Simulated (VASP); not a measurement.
# Si7Ge (R3m) in VASP: further runs, part 2 of 2

VASP 6.6.1.

## Step 3: Single point, r2SCAN (atom 8 (Ge) moved -0.150 Å towards its neighbour atom 1 (Si) at 2.391 Å)

The input, POSCAR:

```
Si7Ge
1.0
    5.4653950700      0.0000000000      0.0000000000
    0.0000000000      5.4653950700      0.0000000000
    0.0000000000      0.0000000000      5.4653950700
Si Ge
7 1
Direct
    0.2526152100      0.2526152100      0.2526152100
    0.0000000000      0.5000000000      0.5000000000
    0.5000000000      0.5000000000      0.0000000000
    0.5000000000      0.0000000000      0.5000000000
    0.7473847900      0.2526152100      0.7473847900
    0.7473847900      0.7473847900      0.2526152100
    0.2526152100      0.7473847900      0.7473847900
   -0.0158456140     -0.0158456140     -0.0158456140
```

The input, INCAR.step1:

```
SYSTEM = Si7Ge
PREC = Accurate
ENCUT = 520
ISMEAR = 0
SIGMA = 0.05
LREAL = .FALSE.
LASPH = .TRUE.
NELM = 80
NBANDS = 31
GGA = PE
ALGO = Normal
EDIFF = 1E-4
LWAVE = .TRUE.
LCHARG = .FALSE.
```

The input, INCAR.step2:

```
SYSTEM = Si7Ge
PREC = Accurate
ENCUT = 520
EDIFF = 1E-6
ISMEAR = 0
SIGMA = 0.05
LREAL = .FALSE.
LASPH = .TRUE.
NELM = 80
ALGO = Normal
ISIF = 2
LWAVE = .FALSE.
LCHARG = .FALSE.
METAGGA = R2SCAN
LMIXTAU = .TRUE.
NBANDS = 31
ISTART = 1
```

The input, KPOINTS:

```
regular mesh
0
G
  6 6 6
  0 0 0
```

Potentials or basis: VASP PAW PBE potentials, release 64 (Si, Ge_d).

Launch:

```sh
$ cat potpaw_PBE.64/Si/POTCAR potpaw_PBE.64/Ge_d/POTCAR > POTCAR
$ cp INCAR.step1 INCAR
$ mpirun -np 1 vasp_std > vasp.out
$ cp INCAR.step2 INCAR
$ mpirun -np 1 vasp_std > vasp.out
```

OUTCAR:

```text
SYSTEM = Si7Ge
   PREC = Accurate
   ENCUT = 520
   EDIFF = 1E-6
   ISMEAR = 0
   LREAL = .FALSE.
   LASPH = .TRUE.
   NELM = 80
   ISIF = 2
   METAGGA = R2SCAN
   ISTART = 1

 ion  position               nearest neighbor table
   1  0.253  0.253  0.253-   2 2.36   3 2.36   4 2.36   8 2.54
   2  0.000  0.500  0.500-   1 2.36   5 2.36   6 2.36   7 2.36
   3  0.500  0.500  0.000-   1 2.36   5 2.36   6 2.36   7 2.36
   4  0.500  0.000  0.500-   1 2.36   5 2.36   6 2.36   7 2.36
   5  0.747  0.253  0.747-   8 2.35   3 2.36   4 2.36   2 2.36
   6  0.747  0.747  0.253-   8 2.35   3 2.36   4 2.36   2 2.36
   7  0.253  0.747  0.747-   8 2.35   3 2.36   4 2.36   2 2.36
   8  0.984  0.984  0.984-   5 2.35   6 2.35   7 2.35   1 2.54

  LATTYP: Found a simple cubic cell.
 ALAT       =     5.4653950700

  Lattice vectors:

 A1 = (   5.4653950700,   0.0000000000,   0.0000000000)
 A2 = (   0.0000000000,   5.4653950700,   0.0000000000)
 A3 = (   0.0000000000,   0.0000000000,   5.4653950700)

Analysis of symmetry for initial positions (statically):
=====================================================================
 Subroutine PRICEL returns:
 Original cell was already a primitive cell.

 Routine SETGRP: Setting up the symmetry group for a
 simple cubic supercell.

 Subroutine GETGRP returns: Found  6 space group operations
 (whereof  6 operations were pure point group operations)
 out of a pool of 48 trial point group operations.

The static configuration has the point symmetry C_3v.

Analysis of symmetry for dynamics (positions and initial velocities):
=====================================================================
 Subroutine PRICEL returns:
 Original cell was already a primitive cell.

 Routine SETGRP: Setting up the symmetry group for a
 simple cubic supercell.

 Subroutine GETGRP returns: Found  6 space group operations
 (whereof  6 operations were pure point group operations)
 out of a pool of 48 trial point group operations.

The dynamic configuration has the point symmetry C_3v.

 Subroutine INISYM returns: Found  6 space group operations
 (whereof  6 operations are pure point group operations),
 and found     1 'primitive' translations

----------------------------------------------------------------------------------------

                                     Primitive cell

  volume of cell :     163.2543

  direct lattice vectors                    reciprocal lattice vectors
     5.465395070  0.000000000  0.000000000     0.182969390  0.000000000  0.000000000
     0.000000000  5.465395070  0.000000000     0.000000000  0.182969390  0.000000000
     0.000000000  0.000000000  5.465395070     0.000000000  0.000000000  0.182969390

  length of vectors
     5.465395070  5.465395070  5.465395070     0.182969390  0.182969390  0.182969390

  position of ions in fractional coordinates (direct lattice)
     0.252615210  0.252615210  0.252615210
     0.000000000  0.500000000  0.500000000
[... 43 lines left out ...]

 Following reciprocal coordinates:
            Coordinates               Weight
  0.000000  0.000000  0.000000      1.000000
  0.166667  0.000000  0.000000      6.000000
  0.333333  0.000000  0.000000      6.000000
  0.500000  0.000000  0.000000      3.000000
  0.166667  0.166667  0.000000      6.000000
 -0.166667  0.166667  0.000000      6.000000
[... 16 lines left out ...]
 -0.166667  0.333333  0.333333      6.000000
  0.500000  0.333333  0.166667     12.000000
 [... further k-points ...]
   k-points           NKPTS =     32   k-points in BZ     NKDIM =     32   number of bands    NBANDS=     31
   number of dos      NEDOS =    301   number of ions     NIONS =      8
   total plane-waves  NPLWV =  74088
   dimension x,y,z NGX =    42 NGY =   42 NGZ =   42
   dimension x,y,z NGXF=    84 NGYF=   84 NGZF=   84
   ions per type =               7   1
   NGX,Y,Z   is equivalent  to a cutoff of  12.78, 12.78, 12.78 a.u.
   NGXF,Y,Z  is equivalent  to a cutoff of  25.55, 25.55, 25.55 a.u.
 SYSTEM =  Si7Ge
   PREC   = accura    normal or accurate (medium, high low for compatibility)
   ISTART =      1    job   : 0-new  1-cont  2-samecut
   ICHARG =      0    charge: 1-file 2-atom 10-const
   ISPIN  =      1    spin polarized calculation?
   LNONCOLLINEAR =      F non collinear calculations
   LSORBIT =      F    spin-orbit coupling
   LASPH  =      T    aspherical Exc in radial PAW
   ENCUT  =  520.0 eV  38.22 Ry    6.18 a.u.  10.16 10.16 10.16*2*pi/ulx,y,z
   NELM   =     80;   NELMIN=  2; NELMDL=  0     # of ELM steps
   EDIFF  = 0.1E-05   stopping-criterion for ELM
   LREAL  =      F    real-space projection
   EDIFFG = 0.1E-04   stopping-criterion for IOM
   NSW    =      0    number of steps for IOM
   IBRION =     -1    ionic relax: 0-MD 1-quasi-New 2-CG
   NFREE  =      0    steps in history (QN), initial steepest desc. (CG)
   ISIF   =      2    stress and relaxation
   ISYM   =      2    0-nonsym 1-usesym 2-fastsym
   POTIM  = 0.5000    time-step for ionic-motion
   TEBEG  =    0.0;   TEEND  =   0.0 temperature during run
   PSTRESS=    0.0 pullay stress
   NELECT =      42.0000    total number of electrons
   NUPDOWN=      -1.0000    fix difference up-down
   EMIN   =  10.00;   EMAX   =-10.00  energy-range for DOS
   EFERMI =   0.00;   METHOD = LEGACY
   ISMEAR =     0;   SIGMA  =   0.05  broadening in eV -4-tet -1-fermi 0-gaus
   EFERMI_NEDOS =   21; number of points for ismear=-14 and -15
   IALGO  =     38    algorithm
   IMIX   =      4    mixing-type and parameters
     AMIX     =   0.40;   BMIX     =  1.00
     AMIX_MAG =   1.60;   BMIX_MAG =  1.00
  volume/ion in A,a.u.               =      20.41       137.71
  Fermi-wavevector in a.u.,A,eV,Ry     =   1.041205  1.967593 14.750191  1.084108
  Thomas-Fermi vector in A             =   2.175816
   LORBIT       =      0    0 simple, 1 ext, 2 COOP (PROOUT), +10 PAW based schemes
   METAGGA = R2SCAN    functional components
   LHFCALC =     F    Hartree Fock is set to
   AEXX    =    0.0000 exact exchange contribution
   IVDW    =     0    specifies the selected vdW correction
   LEPSILON=     F    determine dielectric tensor
   LRPA    =     F    only Hartree local field effects (RPA)
 non-spin polarized calculation
 Gauss-broadening in eV      SIGMA  =   0.05
  energy-cutoff  :      520.00
  volume of cell :      163.25
 maximum number of plane-waves:      4436
 NGX is ok and might be reduce to    42

 number of electron      41.9999985 magnetization

 Free energy of the ion-electron system (eV)
  ---------------------------------------------------
  ext. energy  EPLUGINS =         0.00000000
  ---------------------------------------------------
  free energy    TOTEN  =       -75.13179168 eV

  energy without entropy =      -75.13179168  energy(sigma->0) =      -75.13179168

 E-fermi :   5.9668     XC(G=0):  -9.9799

 val. band max:        5.7688225268   @ k =   0.0000   0.0000   0.0000
 cond. band min:       6.1623646005   @ k =   0.0000   0.0000   0.0000
 fundamental gap:      0.3935420738
 Fermi energy:         5.9667819356

 k-point     1 :       0.0000    0.0000    0.0000
  band No.  band energies     occupation
      1     -19.2424      2.00000
      2     -19.2424      2.00000
      3     -19.2399      2.00000
      4     -19.2106      2.00000
      5     -19.2106      2.00000
      6      -7.0552      2.00000
[... 805 lines left out ...]
     30      10.4855      0.00000
     31      10.6595      0.00000

 [... further k-points ...]

------------------------ aborting loop because EDIFF is reached ----------------------------------------

  FORCE on cell =-STRESS in cart. coord.  units (eV):
  Direction    XX          YY          ZZ          XY          YZ          ZX
  --------------------------------------------------------------------------------------
  -------------------------------------------------------------------------------------
  Total        0.1503015      0.1503015      0.1503015     -0.6906210     -0.6906210     -0.6906210
  in kB        1.4750586      1.4750586      1.4750586     -6.7777518     -6.7777518     -6.7777518
  external PRESSURE =       1.4750586 kB  Pullay stress =       0.0000000 kB

 VOLUME and BASIS-vectors are now :
 -----------------------------------------------------------------------------
  energy-cutoff  :      520.00
  volume of cell :      163.25
      direct lattice vectors                 reciprocal lattice vectors
     5.465395070  0.000000000  0.000000000     0.182969390  0.000000000  0.000000000
     0.000000000  5.465395070  0.000000000     0.000000000  0.182969390  0.000000000
     0.000000000  0.000000000  5.465395070     0.000000000  0.000000000  0.182969390

 POSITION                                       TOTAL-FORCE (eV/Angst)
 -----------------------------------------------------------------------------------
      1.38064      1.38064      1.38064        -0.525472     -0.525472     -0.525472
      0.00000      2.73270      2.73270         0.150107     -0.085913     -0.085913
      2.73270      2.73270      0.00000        -0.085913     -0.085913      0.150107
      2.73270      0.00000      2.73270        -0.085913      0.150107     -0.085913
      4.08475      1.38064      4.08475        -0.261764      0.144514     -0.261764
      4.08475      4.08475      1.38064        -0.261764     -0.261764      0.144514
      1.38064      4.08475      4.08475         0.144514     -0.261764     -0.261764
      5.37879      5.37879      5.37879         0.926206      0.926206      0.926206
 -----------------------------------------------------------------------------------
    total drift:                               -0.003307     -0.003307     -0.003324

  FREE ENERGIE OF THE ION-ELECTRON SYSTEM (eV)
  ---------------------------------------------------
  free  energy   TOTEN  =       -75.1317916778 eV

  energy  without entropy=      -75.1317916777  energy(sigma->0) =      -75.13179168
```

Run time: 14 min. Hardware: 1 thread of Oxide Virtual Turin-like, shared host; peak memory 0.32 GiB.

What came out:

```yaml
Free_energy: -75.1318 eV
Pressure: 0.1 GPa
Largest_force: 1.604 eV/Å
Band_gap_on_the_k_mesh: 0.39 eV
```

Forces on the atoms (eV/Å):
```
Si  -0.525 -0.525 -0.525
Si   0.150 -0.086 -0.086
Si  -0.086 -0.086  0.150
Si  -0.086  0.150 -0.086
Si  -0.262  0.145 -0.262
Si  -0.262 -0.262  0.145
Si   0.145 -0.262 -0.262
Ge   0.926  0.926  0.926
```

Stress tensor (GPa, compression positive):
```
 0.15 -0.68 -0.68
-0.68  0.15 -0.68
-0.68 -0.68  0.15
```

Caveat: the cell differs from its parent crystal (atom 8 (Ge) moved -0.150 Å towards its neighbour atom 1 (Si) at 2.391 Å); the PAW data sets were made with another functional, which shifts forces and pressure a little.
